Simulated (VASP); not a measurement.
## AgCl: single point with PBE

The system is AgCl, a wire with vacuum.

```
Ag Cl
1.0
    11.70000    0.00000    0.00000
     0.00000    9.30000    0.00000
     0.00000    0.00000    4.59653
Ag Cl
2 2
Direct
  0.41636 0.50000 0.00000
  0.58364 0.50000 0.50000
  0.34123 0.50000 0.50000
  0.65877 0.50000 0.00000
```

```yaml
Program: VASP 6.6.1
Task: single point
Functional: PBE
Potentials_or_basis: VASP PAW PBE potentials, release 64 (Ag, Cl)
Cutoff: 520 eV
k_mesh: 1 × 1 × 13
Occupations: gaussian, width 0.05 eV
Spin: collinear spin
Starting_moments: "[0.5, 0.5, 0.5, 0.5] μB"
Dipole_correction: no
Further_INCAR_settings: ALGO = Normal; EDIFF = 1e-06; NBANDS = 30
```

- Largest force: 0.011 eV/Å
- Band gap on the k mesh: 2.19 eV
- Net moment: 0.00 μB per cell
- Valence electrons inside the program's atomic spheres: Ag 9.76; Cl 5.07

Forces in eV/Å, atoms in the order of the input:
```
Ag   0.003  0.000  0.000
Ag  -0.003  0.000  0.000
Cl   0.011  0.000  0.000
Cl  -0.011  0.000  0.000
```

Levels at points of the mesh, in eV from the valence-band top:
Spin up:
| k point | band 15 | band 16 | band 17 | band 18 | band 19 | band 20 | band 21 | band 22 |
| --- | --- | --- | --- | --- | --- | --- | --- | --- |
| (0.00, 0.00, 0.00) | -1.68 | -1.26 | -0.13 | 0.00 | 2.19 | 3.67 | 5.02 | 5.77 |
Spin down:
| k point | band 16 | band 17 | band 18 | band 19 | band 20 | band 21 |
| --- | --- | --- | --- | --- | --- | --- |
| (0.00, 0.00, 0.00) | -1.26 | -0.13 | 0.00 | 2.19 | 3.67 | 5.02 |

Run time: 4.9 min on 1 thread of Oxide Virtual Turin-like Processor, on a shared host, peak memory 0.7 GiB.
